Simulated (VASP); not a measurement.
**Li2S: single point with PBEsol**

Li2S:

```xyz
6
Lattice="0.0000 5.6890 5.6890 2.8445 0.0000 2.8445 2.8445 2.8445 0.0000" Properties=species:S:1:pos:R:3 pbc="T T T"
Li    1.4141    1.4222    1.4243
Li    4.2689    4.2609    4.2587
Li    1.4107    4.2691    4.2694
Li    4.2660    7.1138    7.1071
S     0.0013   -0.0001   -0.0023
S     0.0007    2.8452    2.8492
```

```json
{"Program": "VASP 6.6.1", "Task": "single point", "Functional": "PBEsol", "Potentials or basis": "VASP PAW PBE potentials, release 64 (Li_sv, S)", "Cutoff": "650 eV", "k mesh": "2 × 2 × 2", "Occupations": "methfessel-paxton, width 0.1 eV", "Spin": "no spin polarisation", "Dipole correction": "no", "Further INCAR settings": "ALGO = Normal; EDIFF = 1e-06; NBANDS = 21"}
```

The pressure is 0.7 GPa, the largest force is 0.094 eV/Å and the band gap on the k mesh is 3.13 eV.

Forces on the atoms (eV/Å):
```
Li   0.051 -0.030 -0.041
Li  -0.047  0.052  0.062
Li   0.068 -0.045 -0.043
Li  -0.035  0.026  0.042
S   -0.022  0.006  0.007
S   -0.014 -0.010 -0.027
```

Stress tensor (GPa, compression positive):
```
 0.66  1.21  1.24
 1.21  0.66 -1.20
 1.24 -1.20  0.66
```

Levels at points of the mesh, in eV from the valence-band top:
| k point | band 9 | band 10 | band 11 | band 12 | band 13 | band 14 | band 15 | band 16 |
| --- | --- | --- | --- | --- | --- | --- | --- | --- |
| (0.00, 0.00, 0.00) | -0.53 | -0.01 | -0.01 | 0.00 | 4.07 | 5.95 | 6.05 | 6.06 |
| (0.50, 0.00, 0.00) | -0.31 | -0.30 | -0.28 | -0.28 | 5.18 | 5.19 | 6.61 | 6.62 |
| (0.00, 0.50, 0.00) | -1.49 | -1.48 | -0.54 | -0.53 | 3.13 | 5.95 | 6.36 | 6.41 |
| (0.00, 0.00, 0.50) | -1.48 | -1.48 | -0.54 | -0.53 | 3.13 | 5.95 | 6.36 | 6.40 |
| (0.00, 0.50, 0.50) | -1.49 | -1.48 | -0.54 | -0.53 | 3.13 | 5.94 | 6.37 | 6.41 |
| (0.50, 0.50, 0.00) | -1.38 | -1.36 | -1.07 | -1.05 | 4.72 | 4.74 | 7.73 | 7.74 |
| (0.50, 0.00, 0.50) | -1.38 | -1.36 | -1.08 | -1.05 | 4.72 | 4.74 | 7.72 | 7.74 |
| (0.50, 0.50, 0.50) | -1.38 | -1.36 | -1.07 | -1.05 | 4.72 | 4.74 | 7.72 | 7.74 |

It took 63 s on 1 thread of Intel Xeon 8259CL, on a shared host, peak memory 0.27 GiB.

Caveat: the k points lie up to 0.92 Å⁻¹ apart; the PAW data sets were made with another functional, which shifts forces and pressure a little. PBEsol gaps usually lie below the measured ones, often by a third to a half.
